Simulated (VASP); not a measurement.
Input of a VASP 6.6.1 run:

The input INCAR:

```
SYSTEM = CsCr
ALGO = Normal
EDIFF = 1E-6
ENCUT = 500
GGA = PE
GGA_COMPAT = .FALSE.
ISIF = 2
ISMEAR = -1
LASPH = .TRUE.
LCHARG = .FALSE.
LREAL = .FALSE.
LWAVE = .FALSE.
NBANDS = 18
NELM = 120
PREC = Accurate
SIGMA = 0.1
```

Contents of KPOINTS:

```
k-points
0
G
  10 10 10
  0 0 0
```

The input POSCAR:

```
CsCr
1.0
    0.0000000000      2.8902220000      2.8902220000
    2.8902220000      0.0000000000      2.8902220000
    2.8902220000      2.8902220000      0.0000000000
Cr Cs
1 1
Direct
    0.0000000000      0.0000000000      0.0000000000
    0.5000000000      0.5000000000      0.5000000000
```

Potentials or basis: VASP PAW PBE potentials, release 64 (Cr_pv, Cs_sv).

Launch:

```bash
$ cat potpaw_PBE.64/Cr_pv/POTCAR potpaw_PBE.64/Cs_sv/POTCAR > POTCAR
$ mpirun -np 1 vasp_std > vasp.out
```

Problem. Estimate the pressure.

Solution. 4.5 GPa.

Problem. What does it give for the band gap on the k mesh?

Solution. Zero (an odd number of electrons rules out a gap without spin polarisation).

Caveat: the cell stands under pressure; spin-orbit coupling is left out, which moves the levels of the heavy elements; the run has no spin polarisation. Spin polarisation is off, so any magnetic state and its effect on volume and gap are missing.

The PBE single point behind this (2 atoms in its input) took 42 s on one MPI rank of Intel Xeon 8481C. The host was shared, so the time is rough.
